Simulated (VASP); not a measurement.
SiC: elastic constants with PBE

Crystal: SiC.

```xyz
2
Lattice="0.0000 2.1899 2.1899 2.1899 0.0000 2.1899 2.1899 2.1899 0.0000" Properties=species:S:1:pos:R:3 pbc="T T T"
Si    0.0000    0.0000    0.0000
C     1.0949    1.0949    1.0949
```

* Program: VASP 6.6.1
* Task: elastic constants
* Functional: PBE
* Potentials or basis: VASP PAW PBE potentials, release 64 (Si, C)
* Cutoff: 600 eV
* k mesh: 10 × 10 × 10
* Occupations: gaussian, width 0.01 eV
* Spin: no spin polarisation
* Dipole correction: no
* Ions in elastic constants: relaxed
* Further INCAR settings: ALGO = Normal; EDIFF = 1e-08; NBANDS = 11; IBRION = 6; POTIM = 0.015; NSW = 1; ISIF = 3

```
Elastic constants C11, C12, C44                         : 382, 126, 240 GPa
Voigt bulk modulus                                      : 212 GPa
Highest phonon frequency at Γ, LO-TO splitting left out : 775 cm⁻¹
```

Phonon frequencies in cm⁻¹ (negative: imaginary):
```tsv
q point	frequencies
(0.000, 0.000, 0.000)	0 0 0 775 775 775
```

Elastic tensor in Voigt notation (GPa, in the Cartesian axes of the cell as first typed):
```
382 126 126   0   0   0
126 382 126   0   0   0
126 126 382   0   0   0
  0   0   0 240   0   0
  0   0   0   0 240   0
  0   0   0   0   0 240
```

Clamped-ion elastic tensor (GPa):
```
382 126 126   0   0   0
126 382 126   0   0   0
126 126 382   0   0   0
  0   0   0 264   0   0
  0   0   0   0 264   0
  0   0   0   0   0 264
```

Wall time 6.9 min on 1 thread of Intel Xeon 8481C, on a shared host, peak memory 0.28 GiB.
